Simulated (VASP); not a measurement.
# BeTe2 (P6/mmm) in VASP: relaxation of cell and atoms with PBE

Aim: the relaxation of cell and atoms of BeTe2 with PBE.

Program: VASP 6.6.1. These are calculated values, not measurements. Logs are shortened: lines on timing, memory, paths and dates and some standing lists are left out, and cuts for length are marked.

**1. The cell of the first run**

It takes space group P6/mmm (No. 191, hexagonal). Conventional cell: a = 4.225 Å, b = 4.225 Å, c = 4.561 Å, α = 90.00°, β = 90.00°, γ = 120.00°. Be (site symmetry 6/mmm) has 12 Te at 3.34 Å and 8 Be at 4.22 to 4.56 Å within 4.6 Å. Within 3.2 Å of Te (site symmetry -6m2) lie 3 Te at 2.44 Å.

The cell was generated, and may not be a known phase.

**2. Relaxation of cell and atoms, PBE**

File INCAR:

```
PREC = Accurate
ENCUT = 600
EDIFF = 1E-7
ISMEAR = 0
SIGMA = 0.2
LREAL = F
LASPH = T
NELM = 120
ALGO = Normal
ISIF = 3
LWAVE = F
LCHARG = F
GGA = PE
IBRION = 2
NSW = 36
EDIFFG = -0.08
GGA_COMPAT = F
NELMIN = 4
```

File KPOINTS:

```
regular mesh
0
Gamma
  5 5 4
```

File POSCAR:

```
BeTe2
1.0
    4.2245155400      0.0000000000      0.0000000000
   -2.1122577700      3.6585377800      0.0000000000
    0.0000000000      0.0000000000      4.5606818100
Be Te
1 2
Direct
    0.0000000000      0.0000000000      0.0000000000
    0.3333333300      0.6666666700      0.5000000000
    0.6666666700      0.3333333300      0.5000000000
```

Potentials or basis: VASP PAW PBE potentials, release 64 (Be, Te).

Started as:

```
cat potpaw_PBE.64/Be/POTCAR potpaw_PBE.64/Te/POTCAR > POTCAR
mpirun -np 1 vasp_std > vasp.out
```

OUTCAR:

```text
PREC = Accurate
   ENCUT = 600
   EDIFF = 1E-7
   ISMEAR = 0
   LREAL = F
   LASPH = T
   NELM = 120
   ISIF = 3
   GGA = PE
   IBRION = 2
   NSW = 36
   EDIFFG = -0.08
   NELMIN = 4

 ion  position               nearest neighbor table
   1  0.000  0.000  0.000-
   2  0.333  0.667  0.500-   3 2.44   3 2.44   3 2.44
   3  0.667  0.333  0.500-   2 2.44   2 2.44   2 2.44

  LATTYP: Found a hexagonal cell.
 ALAT       =     4.2245155400
 C/A-ratio  =     1.0795751056

  Lattice vectors:

 A1 = (   4.2245155400,   0.0000000000,   0.0000000000)
 A2 = (  -2.1122577700,   3.6585377800,   0.0000000000)
 A3 = (   0.0000000000,   0.0000000000,   4.5606818100)

Analysis of symmetry for initial positions (statically):
=====================================================================
 Subroutine PRICEL returns:
 Original cell was already a primitive cell.

 Routine SETGRP: Setting up the symmetry group for a
 hexagonal supercell.

 Subroutine GETGRP returns: Found 24 space group operations
 (whereof 24 operations were pure point group operations)
 out of a pool of 24 trial point group operations.

The static configuration has the point symmetry D_6h.

Analysis of symmetry for dynamics (positions and initial velocities):
=====================================================================
 Subroutine PRICEL returns:
 Original cell was already a primitive cell.

 Routine SETGRP: Setting up the symmetry group for a
 hexagonal supercell.

 Subroutine GETGRP returns: Found 24 space group operations
 (whereof 24 operations were pure point group operations)
 out of a pool of 24 trial point group operations.

The dynamic configuration has the point symmetry D_6h.

 Subroutine INISYM returns: Found 24 space group operations
 (whereof 24 operations are pure point group operations),
 and found     1 'primitive' translations

----------------------------------------------------------------------------------------

                                     Primitive cell

  volume of cell :      70.4878

  direct lattice vectors                    reciprocal lattice vectors
     4.224515540  0.000000000  0.000000000     0.236713533  0.136666622  0.000000000
    -2.112257770  3.658537780  0.000000000     0.000000000  0.273333244  0.000000000
     0.000000000  0.000000000  4.560681810     0.000000000  0.000000000  0.219265461

  length of vectors
     4.224515540  4.224515543  4.560681810     0.273333244  0.273333244  0.219265461

  position of ions in fractional coordinates (direct lattice)
     0.000000000  0.000000000  0.000000000
     0.333333330  0.666666670  0.500000000
     0.666666670  0.333333330  0.500000000

  ion indices of the primitive-cell ions
   primitive index   ion index
                 1           1
                 2           2
                 3           3

----------------------------------------------------------------------------------------

 KPOINTS: regular mesh

Automatic generation of k-mesh.
 Grid dimensions read from file:
 generate k-points for:    5    5    4

 Generating k-lattice:

  Cartesian coordinates                     Fractional coordinates (reciprocal lattice)
     0.047342707  0.027333324  0.000000000     0.200000000  0.000000000  0.000000000
     0.000000000  0.054666649  0.000000000     0.000000000  0.200000000  0.000000000
     0.000000000  0.000000000  0.054816365     0.000000000  0.000000000  0.250000000

  Length of vectors
     0.054666649  0.054666649  0.054816365

  Shift w.r.t. Gamma in fractional coordinates (k-lattice)
     0.000000000  0.000000000  0.000000000

 Subroutine IBZKPT returns following result:
 ===========================================

 Found     15 irreducible k-points:

 Following reciprocal coordinates:
            Coordinates               Weight
  0.000000  0.000000  0.000000      1.000000
  0.200000  0.000000  0.000000      6.000000
  0.400000  0.000000  0.000000      6.000000
  0.200000  0.200000  0.000000      6.000000
  0.400000  0.200000  0.000000      6.000000
  0.000000  0.000000  0.250000      2.000000
  0.200000  0.000000  0.250000     12.000000
  0.400000  0.000000  0.250000     12.000000
  0.200000  0.200000  0.250000     12.000000
  0.400000  0.200000  0.250000     12.000000
  0.000000  0.000000  0.500000      1.000000
  0.200000  0.000000  0.500000      6.000000
  0.400000  0.000000  0.500000      6.000000
  0.200000  0.200000  0.500000      6.000000
  0.400000  0.200000  0.500000      6.000000
   k-points           NKPTS =     15   k-points in BZ     NKDIM =     15   number of bands    NBANDS=     11
   number of dos      NEDOS =    301   number of ions     NIONS =      3
   total plane-waves  NPLWV =  46656
   dimension x,y,z NGX =    36 NGY =   36 NGZ =   36
   dimension x,y,z NGXF=    72 NGYF=   72 NGZF=   72
   ions per type =               1   2
   NGX,Y,Z   is equivalent  to a cutoff of  14.17, 14.17, 13.12 a.u.
   NGXF,Y,Z  is equivalent  to a cutoff of  28.33, 28.33, 26.25 a.u.
 SYSTEM =  unknown system
   PREC   = accura    normal or accurate (medium, high low for compatibility)
   ISTART =      0    job   : 0-new  1-cont  2-samecut
   ICHARG =      2    charge: 1-file 2-atom 10-const
   ISPIN  =      1    spin polarized calculation?
   LNONCOLLINEAR =      F non collinear calculations
   LSORBIT =      F    spin-orbit coupling
   LASPH  =      T    aspherical Exc in radial PAW
   ENCUT  =  600.0 eV  44.10 Ry    6.64 a.u.   8.44  8.44  9.11*2*pi/ulx,y,z
   NELM   =    120;   NELMIN=  4; NELMDL= -5     # of ELM steps
   EDIFF  = 0.1E-06   stopping-criterion for ELM
   LREAL  =      F    real-space projection
   EDIFFG = -.8E-01   stopping-criterion for IOM
   NSW    =     36    number of steps for IOM
   IBRION =      2    ionic relax: 0-MD 1-quasi-New 2-CG
   NFREE  =      1    steps in history (QN), initial steepest desc. (CG)
   ISIF   =      3    stress and relaxation
   ISYM   =      2    0-nonsym 1-usesym 2-fastsym
   POTIM  = 0.5000    time-step for ionic-motion
   TEBEG  =    0.0;   TEEND  =   0.0 temperature during run
   PSTRESS=    0.0 pullay stress
   NELECT =      14.0000    total number of electrons
   NUPDOWN=      -1.0000    fix difference up-down
   EMIN   =  10.00;   EMAX   =-10.00  energy-range for DOS
   EFERMI =   0.00;   METHOD = LEGACY
   ISMEAR =     0;   SIGMA  =   0.20  broadening in eV -4-tet -1-fermi 0-gaus
   EFERMI_NEDOS =   21; number of points for ismear=-14 and -15
   IALGO  =     38    algorithm
   IMIX   =      4    mixing-type and parameters
     AMIX     =   0.40;   BMIX     =  1.00
     AMIX_MAG =   1.60;   BMIX_MAG =  1.00
  volume/ion in A,a.u.               =      23.50       158.56
  Fermi-wavevector in a.u.,A,eV,Ry     =   0.955167  1.805004 12.413201  0.912345
  Thomas-Fermi vector in A             =   2.083980
   LORBIT       =      0    0 simple, 1 ext, 2 COOP (PROOUT), +10 PAW based schemes
   GGA     = PE    functional components
   LHFCALC =     F    Hartree Fock is set to
   AEXX    =    0.0000 exact exchange contribution
   IVDW    =     0    specifies the selected vdW correction
   LEPSILON=     F    determine dielectric tensor
   LRPA    =     F    only Hartree local field effects (RPA)
 conjugate gradient relaxation of ions
 non-spin polarized calculation
 Gauss-broadening in eV      SIGMA  =   0.20
  energy-cutoff  :      600.00
  volume of cell :       70.49
 maximum number of plane-waves:      2389
 NGX is ok and might be reduce to    36

--------------------------------------- Ionic step        1  -------------------------------------------

 number of electron      14.0000000 magnetization

 Free energy of the ion-electron system (eV)
  ---------------------------------------------------
  ext. energy  EPLUGINS =         0.00000000
  ---------------------------------------------------
  free energy    TOTEN  =        -2.35469805 eV

  energy without entropy =       -2.30604949  energy(sigma->0) =       -2.33037377

------------------------ aborting loop because EDIFF is reached ----------------------------------------

  FORCE on cell =-STRESS in cart. coord.  units (eV):
  Direction    XX          YY          ZZ          XY          YZ          ZX
  --------------------------------------------------------------------------------------
  -------------------------------------------------------------------------------------
  Total       26.8110623     26.8110623     -3.0722010      0.0000000      0.0000000      0.0000000
  in kB      609.4111198    609.4111211    -69.8306333      0.0000000      0.0000000      0.0000000
  external PRESSURE =     382.9972025 kB  Pullay stress =       0.0000000 kB
[... 518 lines left out ...]
 k-point    15 :       0.4000    0.2000    0.5000
  band No.  band energies     occupation
      1      -3.0301      2.00000
      2      -2.2585      2.00000
      3       1.7860      2.00000
      4       2.4560      2.00000
      5       3.0176      2.00000
      6       6.4199      2.00000
      7       6.8856      2.00000
      8       8.7664      0.00000
      9       9.5533      0.00000
     10       9.9282      0.00000
     11      11.9511      0.00000

[... ionic steps 4 to 13 ...]

--------------------------------------- Ionic step       14  -------------------------------------------

 number of electron      13.9999998 magnetization

------------------------ aborting loop because EDIFF is reached ----------------------------------------

  FORCE on cell =-STRESS in cart. coord.  units (eV):
  Direction    XX          YY          ZZ          XY          YZ          ZX
  --------------------------------------------------------------------------------------
  -------------------------------------------------------------------------------------
  Total        2.0480900      2.0480900      1.4602696     -0.0000000     -0.0000000      0.0000000
  in kB       46.1916170     46.1916171     32.9342046     -0.0000000     -0.0000000      0.0000000
  external PRESSURE =      41.7724796 kB  Pullay stress =       0.0000000 kB
[... 59 lines left out ...]
  energy  without entropy=       -7.4645753454  energy(sigma->0) =       -7.47756658

--------------------------------------- Ionic step       16  -------------------------------------------

 number of electron      14.0000002 magnetization

 Free energy of the ion-electron system (eV)
  ---------------------------------------------------
  ext. energy  EPLUGINS =         0.00000000
  ---------------------------------------------------
  free energy    TOTEN  =        -7.49779573 eV

  energy without entropy =       -7.47248429  energy(sigma->0) =       -7.48514001

 E-fermi :   6.4635     XC(G=0):  -9.5322

 val. band max:        6.4387000082   @ k =   0.0000   0.0000   0.2500
 cond. band min:       6.6018025596   @ k =   0.2000   0.2000   0.0000
 fundamental gap:      0.1631025514
 Fermi energy:         6.4634519246

 k-point     1 :       0.0000    0.0000    0.0000
  band No.  band energies     occupation
      1      -7.4198      2.00000
      2      -3.8296      2.00000
      3       1.5798      2.00000
      4       1.5798      2.00000
      5       4.0450      2.00000
      6       4.0450      2.00000
      7       4.3585      2.00000
      8       7.6968      0.00000
      9      10.6022      0.00000
     10      11.9489      0.00000
     11      12.5245      0.00000
[... 224 lines left out ...]
  FREE ENERGIE OF THE ION-ELECTRON SYSTEM (eV)
  ---------------------------------------------------
  free  energy   TOTEN  =        -7.4977957317 eV

  energy  without entropy=       -7.4724842893  energy(sigma->0) =       -7.48514001

 reached required accuracy - stopping structural energy minimisation
```

It took 3.9 min on 1 thread of Intel Xeon 8481C, shared host; peak memory 0.23 GiB.

What came out:

* Free energy: -7.4978 eV
* Relaxed volume: 25.31 Å³/atom
* Relaxed cell: a = 5.278 Å, b = 5.278 Å, c = 3.148 Å, α = 90.00°, β = 90.00°, γ = 120.00°
* Space group after relaxing (to 0.1 Å): P6/mmm (No. 191)
* Energy gained by relaxing: 1714.4 meV/atom
* Ionic steps: 16
* Pressure after relaxing: 0.1 GPa
* Band gap on the k mesh: zero (bands 7 and 8 overlap by 2.78 eV)

Step by step:
| step | energy change (eV) | largest force (eV/Å) | pressure (GPa) | volume (Å³) |
| --- | --- | --- | --- | --- |
| 1 | 0.0000 | 0.0000 | 38.30 | 70.49 |
| 2 | -2.8418 | 0.0000 | -5.97 | 137.24 |
| 3 | -4.0663 | 0.0000 | -1.72 | 100.94 |
| 4 | -4.0664 | 0.0000 | -1.49 | 100.29 |
| 5 | -4.1711 | 0.0000 | -1.53 | 96.43 |
| 6 | -4.5431 | 0.0000 | -1.12 | 84.88 |
| 7 | -4.1823 | 0.0000 | 17.96 | 61.92 |
| 8 | -4.6470 | 0.0000 | -0.49 | 81.43 |
| 9 | -4.9997 | 0.0000 | 3.98 | 71.66 |
| 10 | -4.9006 | 0.0000 | 9.11 | 66.79 |
| 11 | -5.0166 | 0.0000 | 4.97 | 70.45 |
| 12 | -5.0486 | 0.0000 | 5.21 | 70.04 |
| 13 | -5.0490 | 0.0000 | 5.27 | 69.97 |
| 14 | -5.0806 | 0.0000 | 4.18 | 71.04 |
| 15 | -5.1359 | 0.0000 | 1.31 | 74.30 |
| 16 | -5.1431 | 0.0000 | 0.10 | 75.94 |

Final structure:
```
Be Te
1.0
     5.27797    0.00000    0.00000
    -2.63899    4.57086    0.00000
     0.00000    0.00000    3.14765
Be Te
1 2
Direct
  0.00000 0.00000 0.00000
  0.33333 0.66667 0.50000
  0.66667 0.33333 0.50000
```

Levels at points of the mesh, in eV from the Fermi level:
```tsv
k point	band 5	band 6	band 7	band 8	band 9	band 10
(0.00, 0.00, 0.00)	-2.42	-2.42	-2.10	1.23	4.14	5.49
(0.00, 0.00, 0.50)	-3.27	-3.17	0.20	0.20	0.52	1.38
```

Caveat: a cell axis changed by over 15 % at a fixed basis, so the end point is rough; spin-orbit coupling is left out, which moves the levels of the heavy elements.

The gap in the log of VASP goes by the Fermi energy; the results here count the filled bands.